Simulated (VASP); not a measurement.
# Hg3P2 (Pmmm) in VASP: single point with PBE

Aim: the single point of Hg3P2 with PBE.

Everything below comes from runs of VASP 6.6.1. Logs are shortened: lines on timing, memory, paths and dates and some standing lists are left out, and cuts for length are marked.

## (1) The cell of the first run

It takes space group Pmmm (No. 47, orthorhombic). The conventional cell has a = 4.292 Å, b = 5.935 Å, c = 6.060 Å, α = 90.00°, β = 90.00°, γ = 90.00°. Hg (site symmetry mmm) has 6 P at 2.97 to 3.66 Å and 2 Hg at 3.03 Å within 3.9 Å. Hg (site symmetry mmm) has 2 Hg at 2.97 Å and 6 P at 3.03 to 3.71 Å within 3.9 Å. Within 3.9 Å of Hg (site symmetry mmm) lie 4 Hg at 2.97 to 3.03 Å. Within 2.8 Å of P (site symmetry mmm) lie 2 P at 2.15 Å. P (site symmetry mmm) has 2 P at 2.15 Å within 2.8 Å.

The cell was generated, and may not be a known phase.

## (2) Single point, PBE

INCAR

```
ALGO = Normal
EDIFF = 1E-6
ENCUT = 550
GGA = PE
GGA_COMPAT = F
ISIF = 2
ISMEAR = 0
LASPH = T
LCHARG = F
LREAL = F
LWAVE = F
NBANDS = 43
NELM = 120
PREC = Accurate
SIGMA = 0.1
```

KPOINTS

```
k-points
0
Gamma
  8 8 6
```

POSCAR

```
Hg3P2
1.0
    4.2920077958      0.0000000000      0.0000000000
    0.0000000000      5.9354186983      0.0000000000
    0.0000000000      0.0000000000      6.0600984440
Hg P
3 2
Direct
    0.0000000000      0.0000000000      0.5000000000
    0.0000000000      0.5000000000      0.0000000000
    0.0000000000      0.0000000000      0.0000000000
    0.5000000000      0.5000000000      0.5000000000
    0.0000000000      0.5000000000      0.5000000000
```

Potentials or basis: VASP PAW PBE potentials, release 64 (Hg_sv_GW, P).

Launch:

```console
$ cat potpaw_PBE.64/Hg_sv_GW/POTCAR potpaw_PBE.64/P/POTCAR > POTCAR
$ mpirun -np 1 vasp_std > vasp.out
```

OUTCAR:

```text
EDIFF = 1E-6
   ENCUT = 550
   GGA = PE
   ISIF = 2
   ISMEAR = 0
   LASPH = T
   LREAL = F
   NELM = 120
   PREC = Accurate

 ion  position               nearest neighbor table
   1  0.000  0.000  0.500-   5 2.97   5 2.97   3 3.03   3 3.03
   2  0.000  0.500  0.000-   3 2.97   3 2.97   5 3.03   5 3.03
   3  0.000  0.000  0.000-   2 2.97   2 2.97   1 3.03   1 3.03
   4  0.500  0.500  0.500-   5 2.15   5 2.15
   5  0.000  0.500  0.500-   4 2.15   4 2.15   1 2.97   1 2.97   2 3.03   2 3.03

  LATTYP: Found a simple orthorhombic cell.
 ALAT       =     4.2920077958
 B/A-ratio  =     1.3829002604
 C/A-ratio  =     1.4119495426

  Lattice vectors:

 A1 = (   4.2920077958,   0.0000000000,   0.0000000000)
 A2 = (   0.0000000000,   5.9354186983,   0.0000000000)
 A3 = (   0.0000000000,   0.0000000000,   6.0600984440)

Analysis of symmetry for initial positions (statically):
=====================================================================
 Subroutine PRICEL returns:
 Original cell was already a primitive cell.

 Routine SETGRP: Setting up the symmetry group for a
 simple orthorhombic supercell.

 Subroutine GETGRP returns: Found  8 space group operations
 (whereof  8 operations were pure point group operations)
 out of a pool of  8 trial point group operations.

The static configuration has the point symmetry D_2h.

Analysis of symmetry for dynamics (positions and initial velocities):
=====================================================================
 Subroutine PRICEL returns:
 Original cell was already a primitive cell.

 Routine SETGRP: Setting up the symmetry group for a
 simple orthorhombic supercell.

 Subroutine GETGRP returns: Found  8 space group operations
 (whereof  8 operations were pure point group operations)
 out of a pool of  8 trial point group operations.

The dynamic configuration has the point symmetry D_2h.

 Subroutine INISYM returns: Found  8 space group operations
 (whereof  8 operations are pure point group operations),
 and found     1 'primitive' translations

----------------------------------------------------------------------------------------

                                     Primitive cell

  volume of cell :     154.3802

  direct lattice vectors                    reciprocal lattice vectors
     4.292007796  0.000000000  0.000000000     0.232991189  0.000000000  0.000000000
     0.000000000  5.935418698  0.000000000     0.000000000  0.168480111  0.000000000
     0.000000000  0.000000000  6.060098444     0.000000000  0.000000000  0.165013821

  length of vectors
     4.292007796  5.935418698  6.060098444     0.232991189  0.168480111  0.165013821

  position of ions in fractional coordinates (direct lattice)
     0.000000000  0.000000000  0.500000000
     0.000000000  0.500000000  0.000000000
     0.000000000  0.000000000  0.000000000
     0.500000000  0.500000000  0.500000000
     0.000000000  0.500000000  0.500000000

  ion indices of the primitive-cell ions
   primitive index   ion index
                 1           1
                 2           2
                 3           3
                 4           4
                 5           5

----------------------------------------------------------------------------------------

 KPOINTS: k-points

Automatic generation of k-mesh.
 Grid dimensions read from file:
 generate k-points for:    8    8    6

 Generating k-lattice:

  Cartesian coordinates                     Fractional coordinates (reciprocal lattice)
     0.029123899  0.000000000  0.000000000     0.125000000  0.000000000  0.000000000
     0.000000000  0.021060014  0.000000000     0.000000000  0.125000000  0.000000000
     0.000000000  0.000000000  0.027502304     0.000000000  0.000000000  0.166666667

  Length of vectors
     0.029123899  0.021060014  0.027502304

  Shift w.r.t. Gamma in fractional coordinates (k-lattice)
     0.000000000  0.000000000  0.000000000

 Subroutine IBZKPT returns following result:
 ===========================================

 Found    100 irreducible k-points:

 Following reciprocal coordinates:
            Coordinates               Weight
  0.000000  0.000000  0.000000      1.000000
  0.125000  0.000000  0.000000      2.000000
  0.250000  0.000000  0.000000      2.000000
  0.375000  0.000000  0.000000      2.000000
  0.500000  0.000000  0.000000      1.000000
  0.000000  0.125000  0.000000      2.000000
[... 16 lines left out ...]
  0.250000  0.500000  0.000000      2.000000
  0.375000  0.500000  0.000000      2.000000
 [... further k-points ...]
   k-points           NKPTS =    100   k-points in BZ     NKDIM =    100   number of bands    NBANDS=     43
   number of dos      NEDOS =    301   number of ions     NIONS =      5
   total plane-waves  NPLWV =  82944
   dimension x,y,z NGX =    36 NGY =   48 NGZ =   48
   dimension x,y,z NGXF=    72 NGYF=   96 NGZF=   96
   ions per type =               3   2
   NGX,Y,Z   is equivalent  to a cutoff of  13.94, 13.44, 13.17 a.u.
   NGXF,Y,Z  is equivalent  to a cutoff of  27.89, 26.89, 26.34 a.u.
 SYSTEM =  unknown system
   PREC   = accura    normal or accurate (medium, high low for compatibility)
   ISTART =      0    job   : 0-new  1-cont  2-samecut
   ICHARG =      2    charge: 1-file 2-atom 10-const
   ISPIN  =      1    spin polarized calculation?
   LNONCOLLINEAR =      F non collinear calculations
   LSORBIT =      F    spin-orbit coupling
   LASPH  =      T    aspherical Exc in radial PAW
   ENCUT  =  550.0 eV  40.42 Ry    6.36 a.u.   8.21 11.35 11.59*2*pi/ulx,y,z
   NELM   =    120;   NELMIN=  2; NELMDL= -5     # of ELM steps
   EDIFF  = 0.1E-05   stopping-criterion for ELM
   LREAL  =      F    real-space projection
   EDIFFG = 0.1E-04   stopping-criterion for IOM
   NSW    =      0    number of steps for IOM
   IBRION =     -1    ionic relax: 0-MD 1-quasi-New 2-CG
   NFREE  =      0    steps in history (QN), initial steepest desc. (CG)
   ISIF   =      2    stress and relaxation
   ISYM   =      2    0-nonsym 1-usesym 2-fastsym
   POTIM  = 0.5000    time-step for ionic-motion
   TEBEG  =    0.0;   TEEND  =   0.0 temperature during run
   PSTRESS=    0.0 pullay stress
   NELECT =      70.0000    total number of electrons
   NUPDOWN=      -1.0000    fix difference up-down
   EMIN   =  10.00;   EMAX   =-10.00  energy-range for DOS
   EFERMI =   0.00;   METHOD = LEGACY
   ISMEAR =     0;   SIGMA  =   0.10  broadening in eV -4-tet -1-fermi 0-gaus
   EFERMI_NEDOS =   21; number of points for ismear=-14 and -15
   IALGO  =     38    algorithm
   IMIX   =      4    mixing-type and parameters
     AMIX     =   0.40;   BMIX     =  1.00
     AMIX_MAG =   1.60;   BMIX_MAG =  1.00
  volume/ion in A,a.u.               =      30.88       208.36
  Fermi-wavevector in a.u.,A,eV,Ry     =   1.257700  2.376708 21.521816  1.581809
  Thomas-Fermi vector in A             =   2.391346
   LORBIT       =      0    0 simple, 1 ext, 2 COOP (PROOUT), +10 PAW based schemes
   GGA     = PE    functional components
   LHFCALC =     F    Hartree Fock is set to
   AEXX    =    0.0000 exact exchange contribution
   IVDW    =     0    specifies the selected vdW correction
   LEPSILON=     F    determine dielectric tensor
   LRPA    =     F    only Hartree local field effects (RPA)
 non-spin polarized calculation
 Gauss-broadening in eV      SIGMA  =   0.10
  energy-cutoff  :      550.00
  volume of cell :      154.38
 maximum number of plane-waves:      4562
 NGX is ok and might be reduce to    36

 number of electron      70.0000000 magnetization

 Free energy of the ion-electron system (eV)
  ---------------------------------------------------
  ext. energy  EPLUGINS =         0.00000000
  ---------------------------------------------------
  free energy    TOTEN  =        -9.21723459 eV

  energy without entropy =       -9.21161848  energy(sigma->0) =       -9.21442654

 E-fermi :   2.8653     XC(G=0):  -8.7946

 val. band max:        2.8619569023   @ k =   0.3750   0.2500   0.3333
 cond. band min:       2.8827287819   @ k =   0.0000   0.3750   0.0000
 fundamental gap:      0.0207718796
 Fermi energy:         2.8653392821

 k-point     1 :       0.0000    0.0000    0.0000
  band No.  band energies     occupation
      1    -111.7884      2.00000
      2    -111.5952      2.00000
      3    -111.5799      2.00000
      4     -60.1385      2.00000
      5     -60.1319      2.00000
      6     -60.1235      2.00000
[... 35 lines left out ...]
     42       8.9517      0.00000
     43       8.9801      0.00000

 k-point     2 :       0.1250    0.0000    0.0000
  band No.  band energies     occupation
      1    -111.7884      2.00000
      2    -111.5952      2.00000
      3    -111.5799      2.00000
      4     -60.1385      2.00000
      5     -60.1319      2.00000
      6     -60.1235      2.00000
[... 35 lines left out ...]
     42       8.7648      0.00000
     43       9.7865      0.00000

 k-point     3 :       0.2500    0.0000    0.0000
  band No.  band energies     occupation
      1    -111.7884      2.00000
      2    -111.5952      2.00000
      3    -111.5799      2.00000
      4     -60.1385      2.00000
      5     -60.1319      2.00000
      6     -60.1236      2.00000
[... 35 lines left out ...]
     42       9.0610      0.00000
     43       9.4789      0.00000

 k-point     4 :       0.3750    0.0000    0.0000
  band No.  band energies     occupation
      1    -111.7884      2.00000
      2    -111.5952      2.00000
      3    -111.5799      2.00000
      4     -60.1386      2.00000
      5     -60.1319      2.00000
      6     -60.1237      2.00000
[... 863 lines left out ...]
     42       9.1438      0.00000
     43       9.7820      0.00000

 k-point    23 :       0.2500    0.5000    0.0000
  band No.  band energies     occupation
      1    -111.7884      2.00000
      2    -111.5952      2.00000
      3    -111.5799      2.00000
      4     -60.1347      2.00000
      5     -60.1318      2.00000
      6     -60.1236      2.00000
[... 35 lines left out ...]
     42       9.1113      0.00000
     43      10.1522      0.00000

 k-point    24 :       0.3750    0.5000    0.0000
  band No.  band energies     occupation
      1    -111.7884      2.00000
      2    -111.5952      2.00000
      3    -111.5799      2.00000
      4     -60.1347      2.00000
      5     -60.1318      2.00000
      6     -60.1237      2.00000
[... 35 lines left out ...]
     42       8.2044      0.00000
     43       8.5434      0.00000

 [... further k-points ...]

------------------------ aborting loop because EDIFF is reached ----------------------------------------

  FORCE on cell =-STRESS in cart. coord.  units (eV):
  Direction    XX          YY          ZZ          XY          YZ          ZX
  --------------------------------------------------------------------------------------
  -------------------------------------------------------------------------------------
  Total       -0.2734887     -0.1307993     -0.1496510     -0.0000000      0.0000000      0.0000000
  in kB       -2.8383009     -1.3574519     -1.5530974     -0.0000000      0.0000000      0.0000000
  external PRESSURE =      -1.9162834 kB  Pullay stress =       0.0000000 kB

 VOLUME and BASIS-vectors are now :
 -----------------------------------------------------------------------------
  energy-cutoff  :      550.00
  volume of cell :      154.38
      direct lattice vectors                 reciprocal lattice vectors
     4.292007796  0.000000000  0.000000000     0.232991189  0.000000000  0.000000000
     0.000000000  5.935418698  0.000000000     0.000000000  0.168480111  0.000000000
     0.000000000  0.000000000  6.060098444     0.000000000  0.000000000  0.165013821

 POSITION                                       TOTAL-FORCE (eV/Angst)
 -----------------------------------------------------------------------------------
      0.00000      0.00000      3.03005         0.000000      0.000000      0.000000
      0.00000      2.96771      0.00000         0.000000      0.000000      0.000000
      0.00000      0.00000      0.00000         0.000000      0.000000      0.000000
      2.14600      2.96771      3.03005         0.000000      0.000000      0.000000
      0.00000      2.96771      3.03005         0.000000      0.000000      0.000000
 -----------------------------------------------------------------------------------
    total drift:                                0.000000      0.000000      0.000000

  FREE ENERGIE OF THE ION-ELECTRON SYSTEM (eV)
  ---------------------------------------------------
  free  energy   TOTEN  =        -9.2172345869 eV

  energy  without entropy=       -9.2116184842  energy(sigma->0) =       -9.21442654
```

It took 13 min on 1 thread of Intel Xeon Platinum 8259CL at 2.50GHz (Skylake/Cascade Lake), shared host; peak memory 0.73 GiB.

Results:

| Item | Value |
| --- | --- |
| Free energy | -9.2172 eV |
| Pressure | -0.2 GPa |
| Band gap on the k mesh | zero (bands 35 and 36 overlap by 1.17 eV) |

Caveat: spin-orbit coupling is left out, which moves the levels of the heavy elements.

The gap in the log of VASP goes by the Fermi energy; the results here count the filled bands.